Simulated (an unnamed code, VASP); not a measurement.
**Two plane-wave programs on BaNaMg6**

```
Ba Mg Na
1.0
     5.45703    0.00000    0.00000
     0.00000    3.38452    6.51964
     0.00000   -3.38452    6.51964
Ba Mg Na
1 6 1
Cartesian
  2.7285 0.0000 8.8368
  0.0000 0.0000 11.0727
  0.0000 0.0000 4.3349
  0.0000 -1.7479 7.3220
  0.0000 1.7479 7.3220
  2.7285 -1.7152 5.5345
  2.7285 1.7152 5.5345
  2.7285 0.0000 2.1999
```

Alike in both runs: task single point; functional PBE; k mesh 5 × 5 × 5; occupations fermi-dirac, width 0.05 eV; no spin polarisation.

```csv
,VASP,unnamed code
version,VASP 6.6.1,unnamed code
potentials or method,"VASP PAW PBE potentials, release 64 (Ba_sv, Mg, Na_pv)",unnamed-code PAW
plane-wave cutoff (eV),520,420
valence electrons in the cell,29,79
```

The unnamed code gave:

- gap on the k mesh at the Fermi level (eV): none
- pressure (GPa): -0.7
- traceless stress, the component that is largest in VASP (GPa): 0.17
- rms of the force components (eV/Å): 0.040

Question: What did VASP give for the same quantities?

Answer: gap on the k mesh at the Fermi level (eV): none; pressure (GPa): -0.8; traceless stress, the component that is largest in VASP (GPa): 0.17; rms of the force components (eV/Å): 0.043.

Atom by atom the forces differ by 0.004 eV/Å (rms over components). A gap of «none» marks a metal or a gap that the smearing closes. VASP's potentials hold 29 valence electrons a cell and the unnamed code's 79, so a difference there can come from the potentials and not from the codes.

Spin-orbit coupling is off throughout.

Time and hardware:

- unnamed code: 11 s of wall time on 4 threads of an Arm Neoverse V1, started by `dft run input.yaml --threads 4 --pin off --max-ram 10240MiB --backend cpu --events-out ev --progress --plain --runs-dir out`.

Each run was timed once on a shared host, so it is rough. A run may also have computed things that aren't shown. The unnamed code was a development build. These times show the scale of the cost.
